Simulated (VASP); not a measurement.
# Li2MgH (P3m1) in VASP: notebook

The runs below take Li2MgH through single point, relaxation of cell and atoms, with PBE.

Program: VASP 6.6.1. These are calculated values, not measurements. Logs are shortened: lines on timing, memory, paths and dates and some standing lists are left out, and cuts for length are marked.

### 1 The cell of the first run

Symmetry: P3m1, No. 156, trigonal system. Conventional cell: a = 3.074 Å, b = 3.074 Å, c = 7.978 Å, α = 90.00°, β = 90.00°, γ = 120.00°. Li (site symmetry 3m) has 3 H at 1.89 Å within 2.5 Å. Within 2.4 Å of Li (site symmetry 3m) lie 1 H at 1.82 Å. Within 4.0 Å of Mg (site symmetry 3m) lie 4 Li at 3.01 to 3.09 Å and 6 Mg at 3.07 Å. H (site symmetry 3m) has 4 Li at 1.82 to 1.89 Å within 2.4 Å.

### 2 Single point, PBE

INCAR reads:

```
ALGO     = Normal         # electronic algorithm
EDIFF    = 1E-6           # SCF threshold, eV
ENCUT    = 520            # plane-wave cutoff, eV
GGA      = PE             # functional
ISIF     = 2              # what is computed and relaxed
ISMEAR   = 0              # smearing method
LASPH    = T              # aspherical terms in the spheres
LCHARG   = T              # write CHGCAR
LELF     = T              # ELF
LREAL    = F              # projectors in reciprocal space
LVHAR    = T            
LWAVE    = F              # write WAVECAR
NBANDS   = 12             # bands
NELM     = 100            # most SCF steps
PREC     = Accurate       # precision mode
SIGMA    = 0.1            # smearing width, eV
```

KPOINTS reads:

```
k-points
0
Gamma
  18 18 6
```

POSCAR reads:

```
Li2MgH
1.0
    3.0743398443      0.0000000000      0.0000000000
   -1.5371699221      2.6624564050      0.0000000000
    0.0000000000      0.0000000000      7.9782919806
Li Mg H
2 1 1
Direct
    0.0000000000      0.0000000000      0.9862400419
    0.3333333333      0.6666666667      0.6778834540
    0.0000000000      0.0000000000      0.3736096503
    0.3333333333      0.6666666667      0.9055296737
```

Potentials or basis: VASP PAW PBE potentials, release 64 (Li_sv, Mg, H).

The run is started by

```
cat potpaw_PBE.64/Li_sv/POTCAR potpaw_PBE.64/Mg/POTCAR potpaw_PBE.64/H/POTCAR > POTCAR
mpirun -np 1 vasp_std > vasp.out
```

OUTCAR:

```text
EDIFF = 1E-6
   ENCUT = 520
   GGA = PE
   ISIF = 2
   ISMEAR = 0
   LASPH = T
   LREAL = F
   NELM = 100
   PREC = Accurate

 ion  position               nearest neighbor table
   1  0.000  0.000  0.986-   3 3.09
   2  0.333  0.667  0.678-   3 3.01   3 3.01   3 3.01
   3  0.000  0.000  0.374-   2 3.01   2 3.01   2 3.01   1 3.09
   4  0.333  0.667  0.906-

  LATTYP: Found a hexagonal cell.
 ALAT       =     3.0743398443
 C/A-ratio  =     2.5951236313

  Lattice vectors:

 A1 = (   3.0743398443,   0.0000000000,   0.0000000000)
 A2 = (  -1.5371699221,   2.6624564050,   0.0000000000)
 A3 = (   0.0000000000,   0.0000000000,   7.9782919806)

Analysis of symmetry for initial positions (statically):
=====================================================================
 Subroutine PRICEL returns:
 Original cell was already a primitive cell.

 Routine SETGRP: Setting up the symmetry group for a
 hexagonal supercell.

 Subroutine GETGRP returns: Found  6 space group operations
 (whereof  6 operations were pure point group operations)
 out of a pool of 24 trial point group operations.

The static configuration has the point symmetry C_3v.

Analysis of symmetry for dynamics (positions and initial velocities):
=====================================================================
 Subroutine PRICEL returns:
 Original cell was already a primitive cell.

 Routine SETGRP: Setting up the symmetry group for a
 hexagonal supercell.

 Subroutine GETGRP returns: Found  6 space group operations
 (whereof  6 operations were pure point group operations)
 out of a pool of 24 trial point group operations.

The dynamic configuration has the point symmetry C_3v.

 Subroutine INISYM returns: Found  6 space group operations
 (whereof  6 operations are pure point group operations),
 and found     1 'primitive' translations

----------------------------------------------------------------------------------------

                                     Primitive cell

  volume of cell :      65.3047

  direct lattice vectors                    reciprocal lattice vectors
     3.074339844  0.000000000  0.000000000     0.325273083  0.187796502  0.000000000
    -1.537169922  2.662456405  0.000000000     0.000000000  0.375593004  0.000000000
     0.000000000  0.000000000  7.978291981     0.000000000  0.000000000  0.125340111
[... 92 lines left out ...]
   IBRION =     -1    ionic relax: 0-MD 1-quasi-New 2-CG
   NFREE  =      0    steps in history (QN), initial steepest desc. (CG)
   ISIF   =      2    stress and relaxation
   ISYM   =      2    0-nonsym 1-usesym 2-fastsym
   POTIM  = 0.5000    time-step for ionic-motion
   TEBEG  =    0.0;   TEEND  =   0.0 temperature during run
   PSTRESS=    0.0 pullay stress
   NELECT =       9.0000    total number of electrons
   NUPDOWN=      -1.0000    fix difference up-down
   EMIN   =  10.00;   EMAX   =-10.00  energy-range for DOS
   EFERMI =   0.00;   METHOD = LEGACY
   ISMEAR =     0;   SIGMA  =   0.10  broadening in eV -4-tet -1-fermi 0-gaus
   EFERMI_NEDOS =   21; number of points for ismear=-14 and -15
   IALGO  =     38    algorithm
   IMIX   =      4    mixing-type and parameters
     AMIX     =   0.40;   BMIX     =  1.00
     AMIX_MAG =   1.60;   BMIX_MAG =  1.00
  volume/ion in A,a.u.               =      16.33       110.17
  Fermi-wavevector in a.u.,A,eV,Ry     =   0.845618  1.597986  9.729116  0.715070
  Thomas-Fermi vector in A             =   1.960835
   LORBIT       =      0    0 simple, 1 ext, 2 COOP (PROOUT), +10 PAW based schemes
   GGA     = PE    functional components
   LHFCALC =     F    Hartree Fock is set to
   AEXX    =    0.0000 exact exchange contribution
   IVDW    =     0    specifies the selected vdW correction
   LEPSILON=     F    determine dielectric tensor
   LRPA    =     F    only Hartree local field effects (RPA)
 non-spin polarized calculation
 Gauss-broadening in eV      SIGMA  =   0.10
  energy-cutoff  :      520.00
  volume of cell :       65.30
 maximum number of plane-waves:      1794
 NGX is ok and might be reduce to    24
   NGX = 11   NGY = 11   NGZ = 29

 number of electron       8.9999996 magnetization

 Free energy of the ion-electron system (eV)
  ---------------------------------------------------
  ext. energy  EPLUGINS =         0.00000000
  ---------------------------------------------------
  free energy    TOTEN  =        -9.17645326 eV

  energy without entropy =       -9.17101090  energy(sigma->0) =       -9.17373208

 E-fermi :   1.4715     XC(G=0):  -7.6621

 val. band max:        1.4712460207   @ k =   0.3889   0.0000   0.0000
 cond. band min:       1.4897704436   @ k =   0.2222   0.1667   0.3333
 fundamental gap:      0.0185244230
 Fermi energy:         1.4714566001

 k-point     1 :       0.0000    0.0000    0.0000
  band No.  band energies     occupation
      1     -45.1575      2.00000
      2     -45.1088      2.00000
      3      -4.6101      2.00000
      4      -3.6852      2.00000
      5      -0.9184      2.00000
      6       4.0615      0.00000
      7       4.8200      0.00000
      8      12.3147      0.00000
      9      13.2458      0.00000
     10      13.2458      0.00000
     11      14.2386      0.00000
     12      14.2386      0.00000
[... 331 lines left out ...]
 k-point    24 :       0.3889    0.1111    0.0000
  band No.  band energies     occupation
      1     -45.1446      2.00000
      2     -45.0978      2.00000
      3      -2.3377      2.00000
      4       0.1079      2.00000
      5       1.7420      0.00013
      6       2.8839      0.00000
      7       4.0370      0.00000
      8       5.2023      0.00000
      9       6.8111      0.00000
     10       7.9145      0.00000
     11       9.1033      0.00000
     12       9.3511      0.00000

 [... further k-points ...]
[... 5 lines left out ...]
  --------------------------------------------------------------------------------------
  -------------------------------------------------------------------------------------
  Total       -0.0447566     -0.0447566     -0.0213684     -0.0000000     -0.0000000      0.0000000
  in kB       -1.0980538     -1.0980538     -0.5242510     -0.0000000     -0.0000000      0.0000000
  external PRESSURE =      -0.9067862 kB  Pullay stress =       0.0000000 kB

 VOLUME and BASIS-vectors are now :
 -----------------------------------------------------------------------------
  energy-cutoff  :      520.00
  volume of cell :       65.30
      direct lattice vectors                 reciprocal lattice vectors
     3.074339844  0.000000000  0.000000000     0.325273083  0.187796502  0.000000000
    -1.537169922  2.662456405  0.000000000     0.000000000  0.375593004  0.000000000
     0.000000000  0.000000000  7.978291981     0.000000000  0.000000000  0.125340111

 POSITION                                       TOTAL-FORCE (eV/Angst)
 -----------------------------------------------------------------------------------
      0.00000      0.00000      7.86851        -0.000000     -0.000000      0.006669
     -0.00000      1.77497      5.40835         0.000000      0.000000     -0.004325
      0.00000      0.00000      2.98077         0.000000     -0.000000     -0.000155
     -0.00000      1.77497      7.22458         0.000000     -0.000000     -0.002189
 -----------------------------------------------------------------------------------
    total drift:                                0.000000     -0.000000      0.001095

  FREE ENERGIE OF THE ION-ELECTRON SYSTEM (eV)
  ---------------------------------------------------
  free  energy   TOTEN  =        -9.1764532615 eV

  energy  without entropy=       -9.1710108989  energy(sigma->0) =       -9.17373208
```

stdout:

```text
POSCAR found type information on POSCAR LiMgH
 POSCAR found :  3 types and       4 ions
 scaLAPACK will be used
 LDA part: xc-table for (Slater+PW92), standard interpolation
 POSCAR, INCAR and KPOINTS ok, starting setup
 FFT: planning ... GRIDC
 FFT: planning ... GRID_SOFT
 FFT: planning ... GRID
 WAVECAR not read
 entering main loop
```

It took 76 s on 1 thread of Intel Xeon Platinum 8488C (Sapphire Rapids), shared host; peak memory 0.3 GiB.

What came out:

| Quantity | Value |
| --- | --- |
| Free energy | -9.1765 eV |
| Largest force | 0.007 eV/Å |

Forces in eV/Å, atoms in the order of the input:
```
Li   0.000  0.000  0.007
Li   0.000  0.000 -0.004
Mg   0.000  0.000  0.000
H    0.000  0.000 -0.002
```

Caveat: the cutoff is under 1.25 times the usual one of these potentials, so pressure, stress and relaxed cells hold a basis-set (Pulay) error.

### 3 Relaxation of cell and atoms, PBE

This run uses another cell than the first one, of 16.26 Å³/atom, 0.996 times its volume.

INCAR reads:

```
SYSTEM = Li2MgH
PREC     = Accurate       ! precision mode
ENCUT    = 600            ! plane-wave cutoff, eV
EDIFF    = 1E-7           ! SCF threshold, eV
ISMEAR   = 0              ! smearing method
SIGMA    = 0.1            ! smearing width, eV
LREAL    = .False.        ! projectors in reciprocal space
LASPH    = .True.         ! aspherical terms in the spheres
NELM     = 100            ! most SCF steps
ALGO     = Normal         ! electronic algorithm
ISIF     = 3              ! what is computed and relaxed
LWAVE    = .False.        ! write WAVECAR
LCHARG   = .False.        ! write CHGCAR
GGA      = PE             ! functional
IBRION   = 2              ! ionic algorithm
NSW      = 100            ! ionic steps
EDIFFG   = -0.01          ! ionic threshold
```

KPOINTS reads:

```
regular mesh
0
Gamma
  18 18 6
  0 0 0
```

POSCAR reads:

```
Li2MgH
1.0
    3.0654938765      0.0000000000      0.0000000000
   -1.5327469382      2.6547955722      0.0000000000
    0.0000000000      0.0000000000      7.9936312741
Li Mg H
2 1 1
Direct
    0.0000000000      0.0000000000      0.9874117626
    0.3333333333      0.6666666667      0.6782233408
    0.0000000000      0.0000000000      0.3721118278
    0.3333333333      0.6666666667      0.9055158888
```

Potentials or basis: VASP PAW PBE potentials, release 64 (Li_sv, Mg, H).

The run is started by

```
cat potpaw_PBE.64/Li_sv/POTCAR potpaw_PBE.64/Mg/POTCAR potpaw_PBE.64/H/POTCAR > POTCAR
mpirun -np 1 vasp_std > vasp.out
```

Run time: 2.6 min. Hardware: 1 thread of Intel Xeon Platinum 8488C (Sapphire Rapids), shared host; peak memory 0.32 GiB.

It converged, with:

| Quantity | Value |
| --- | --- |
| Free energy | -9.1762 eV |
| Relaxed volume | 16.23 Å³/atom |
| Relaxed cell | a = 3.068 Å, b = 3.068 Å, c = 7.964 Å, α = 90.00°, β = 90.00°, γ = 120.00° |
| Space group after relaxing (to 0.05 Å) | P3m1 (No. 156) |
| Energy gained by relaxing | 0.1 meV/atom |
| Ionic steps | 4 |
| Pressure after relaxing | 0.0 GPa |
| Largest force after relaxing | 0.009 eV/Å |

Forces in eV/Å, atoms in the order of the input:
```
Li   0.000  0.000 -0.007
Li   0.000  0.000 -0.003
Mg   0.000  0.000  0.009
H    0.000  0.000  0.001
```

The path:
```csv
step,energy change (eV),largest force (eV/Å),pressure (GPa),volume (Å³)
1,0.0000,0.0282,-0.04,65.05
2,-0.0001,0.0237,-0.03,65.01
3,-0.0003,0.0123,0.01,64.91
4,-0.0003,0.0091,0.01,64.92
```

Final structure:
```
CELL_PARAMETERS angstrom
3.06812 0.00000 0.00000
-1.53406 2.65707 0.00000
0.00000 0.00000 7.96386
ATOMIC_POSITIONS crystal
Li 0.00000 0.00000 0.98712
Li 0.33333 0.66667 0.67776
Mg 0.00000 0.00000 0.37286
H 0.33333 0.66667 0.90551
```

Levels at points of the mesh, in eV from the Fermi level:
```
           k point  band 3  band 4  band 5  band 6  band 7  band 8
(0.00, 0.00, 0.00)   -6.09   -5.17   -2.40    2.60    3.37   10.90
(0.50, 0.00, 0.00)   -3.78   -0.88   -0.40    1.29    2.53    3.04
(0.00, 0.00, 0.50)   -5.90   -5.53   -1.68    0.52    6.62    8.14
(0.50, 0.00, 0.50)   -3.78   -0.79   -0.45    0.81    3.12    4.29
```

Caveat: the cutoff is under 1.25 times the usual one of these potentials, so pressure, stress and relaxed cells hold a basis-set (Pulay) error.

### 4 Single point, PBE

This run uses another cell than the first one, of 17.44 Å³/atom, 1.068 times its volume.

INCAR reads:

```
PREC = Accurate
ENCUT = 520
EDIFF = 1E-6
ISMEAR = 0
SIGMA = 0.1
LREAL = False
LASPH = True
NELM = 100
ALGO = Normal
ISIF = 2
LWAVE = False
LCHARG = True
GGA = PE
LELF = True
LVHAR = True
NBANDS = 12
```

KPOINTS reads:

```
Automatic mesh
0
Gamma
  6 6 4
```

POSCAR reads:

```
Li2MgH
1.0
    3.5709396000      0.0000000000      0.0000000000
   -1.7854698000      3.0925244100      0.0000000000
    0.0000000000      0.0000000000      6.3152549800
Li Mg H
2 1 1
Direct
    0.0000000000      0.0000000000      0.0000000000
    0.3333333300      0.6666666700      0.6214221800
    0.0000000000      0.0000000000      0.3964632800
    0.3333333300      0.6666666700      0.9253773600
```

Potentials or basis: VASP PAW PBE potentials, release 64 (Li_sv, Mg, H).

The run is started by

```
cat potpaw_PBE.64/Li_sv/POTCAR potpaw_PBE.64/Mg/POTCAR potpaw_PBE.64/H/POTCAR > POTCAR
mpirun -np 1 vasp_std > vasp.out
```

OUTCAR:

```text
PREC = Accurate
   ENCUT = 520
   EDIFF = 1E-6
   ISMEAR = 0
   LREAL = False
   LASPH = True
   NELM = 100
   ISIF = 2
   GGA = PE

 ion  position               nearest neighbor table
   1  0.000  0.000  0.000-   3 2.50
   2  0.333  0.667  0.621-   3 2.50   3 2.50   3 2.50
   3  0.000  0.000  0.396-   2 2.50   1 2.50   2 2.50   2 2.50
   4  0.333  0.667  0.925-

  LATTYP: Found a hexagonal cell.
 ALAT       =     3.5709396000
 C/A-ratio  =     1.7685135251

  Lattice vectors:

 A1 = (   3.5709396000,   0.0000000000,   0.0000000000)
 A2 = (  -1.7854698000,   3.0925244100,   0.0000000000)
 A3 = (   0.0000000000,   0.0000000000,   6.3152549800)

Analysis of symmetry for initial positions (statically):
=====================================================================
 Subroutine PRICEL returns:
 Original cell was already a primitive cell.

 Routine SETGRP: Setting up the symmetry group for a
 hexagonal supercell.

 Subroutine GETGRP returns: Found  6 space group operations
 (whereof  6 operations were pure point group operations)
 out of a pool of 24 trial point group operations.

[... 181 lines left out ...]
      7       8.1913      0.00000
      8       8.1913      0.00000
      9       9.5128      0.00000
     10       9.6427      0.00000
     11       9.6427      0.00000
     12      10.6378      0.00000
[... 331 lines left out ...]
 k-point    24 :       0.3333    0.3333    0.5000
  band No.  band energies     occupation
      1     -45.9225      2.00000
      2     -45.4098      2.00000
      3      -1.9633      2.00000
      4       0.4270      2.00000
      5       0.9221      1.99935
      6       1.4261      0.00020
      7       2.4638      0.00000
      8       2.7902      0.00000
      9       7.1007      0.00000
     10       7.1261      0.00000
     11       8.5837      0.00000
     12       8.9677      0.00000

------------------------ aborting loop because EDIFF is reached ----------------------------------------

  FORCE on cell =-STRESS in cart. coord.  units (eV):
  Direction    XX          YY          ZZ          XY          YZ          ZX
  --------------------------------------------------------------------------------------
  -------------------------------------------------------------------------------------
  Total       -1.0218483     -1.0218483      4.1703184      0.0000000     -0.0000000      0.0000000
  in kB      -23.4752636    -23.4752636     95.8061236      0.0000000     -0.0000000      0.0000000
  external PRESSURE =      16.2851988 kB  Pullay stress =       0.0000000 kB

 VOLUME and BASIS-vectors are now :
 -----------------------------------------------------------------------------
  energy-cutoff  :      520.00
  volume of cell :       69.74
      direct lattice vectors                 reciprocal lattice vectors
     3.570939600  0.000000000  0.000000000     0.280038341  0.161680211  0.000000000
    -1.785469800  3.092524410  0.000000000     0.000000000  0.323360423  0.000000000
     0.000000000  0.000000000  6.315254980     0.000000000  0.000000000  0.158346734

 POSITION                                       TOTAL-FORCE (eV/Angst)
 -----------------------------------------------------------------------------------
      0.00000      0.00000      0.00000        -0.000000      0.000000     -1.249327
     -0.00000      2.06168      3.92444         0.000000     -0.000000      1.640456
      0.00000      0.00000      2.50377        -0.000000      0.000000     -0.404221
     -0.00000      2.06168      5.84399         0.000000      0.000000      0.013092
 -----------------------------------------------------------------------------------
    total drift:                                0.000011     -0.000006     -0.000495

  FREE ENERGIE OF THE ION-ELECTRON SYSTEM (eV)
  ---------------------------------------------------
  free  energy   TOTEN  =        -7.7190084102 eV

  energy  without entropy=       -7.7057702503  energy(sigma->0) =       -7.71238933
```

Wall time 17 s (1 thread of Intel Xeon Platinum 8488C (Sapphire Rapids), shared host); peak memory 0.18 GiB.

Results:

```yaml
Free_energy: -7.7190 eV
Largest_force: 1.640 eV/Å
```

Forces in eV/Å, atoms in the order of the input:
```
Li   0.000  0.000 -1.249
Li   0.000  0.000  1.640
Mg   0.000  0.000 -0.404
H    0.000  0.000  0.013
```

Caveat: the cutoff is under 1.25 times the usual one of these potentials, so pressure, stress and relaxed cells hold a basis-set (Pulay) error; forces of over 1 eV/Å act on the atoms, so gaps and moduli don't describe the material at rest.

### 5 Single point, PBE

This run uses another cell than the first one, of 16.26 Å³/atom, 0.996 times its volume.

INCAR reads:

```
SYSTEM = Li2MgH
PREC = Accurate
ENCUT = 520
EDIFF = 1E-6
ISMEAR = 0
SIGMA = 0.1
LREAL = .False.
LASPH = .True.
NELM = 100
ALGO = Normal
ISIF = 2
LWAVE = .False.
LCHARG = .False.
GGA = PE
NBANDS = 12
```

KPOINTS reads:

```
regular mesh
0
Gamma
  6 6 4
  0 0 0
```

POSCAR reads:

```
Li2MgH
1.0
    3.0654938765      0.0000000000      0.0000000000
   -1.5327469382      2.6547955722      0.0000000000
    0.0000000000      0.0000000000      7.9936312741
Li Mg H
2 1 1
Direct
    0.0000000000      0.0000000000     -0.0125882374
    0.3333333333      0.6666666667      0.6782233408
    0.0000000000      0.0000000000      0.3721118278
    0.3333333333      0.6666666667      0.9055158888
```

The run is started by

```
cat potpaw_PBE.64/Li_sv/POTCAR potpaw_PBE.64/Mg/POTCAR potpaw_PBE.64/H/POTCAR > POTCAR
mpirun -np 1 vasp_std > vasp.out
```

Run time: 12 s. Hardware: 1 thread of Intel Xeon Platinum 8488C (Sapphire Rapids), shared host; peak memory 0.18 GiB.

Results (log left out):

```yaml
Free_energy: -9.2594 eV
Largest_force: 0.003 eV/Å
```

Forces on the atoms (eV/Å):
```
Li   0.000  0.000  0.003
Li   0.000  0.000 -0.002
Mg   0.000  0.000 -0.002
H    0.000  0.000  0.001
```

Levels at points of the mesh, in eV from the Fermi level:
```
           k point  band 1  band 2  band 3  band 4  band 5  band 6  band 7  band 8  band 9  band 10
(0.00, 0.00, 0.00)  -46.46  -46.43   -5.94   -5.03   -2.26    2.70    3.47   11.01   12.02    12.02
(0.50, 0.00, 0.00)  -46.44  -46.42   -3.62   -0.73   -0.25    1.43    2.68    3.19    6.94     7.50
(0.00, 0.00, 0.50)  -46.46  -46.43   -5.75   -5.39   -1.55    0.64    6.70    8.20   12.11    12.12
(0.50, 0.00, 0.50)  -46.44  -46.42   -3.62   -0.64   -0.29    0.96    3.27    4.43    4.89     5.87
```

Caveat: the k points lie up to 0.39 Å⁻¹ apart; the cutoff is under 1.25 times the usual one of these potentials, so pressure, stress and relaxed cells hold a basis-set (Pulay) error.

(Part 1 of 2 ends here.)
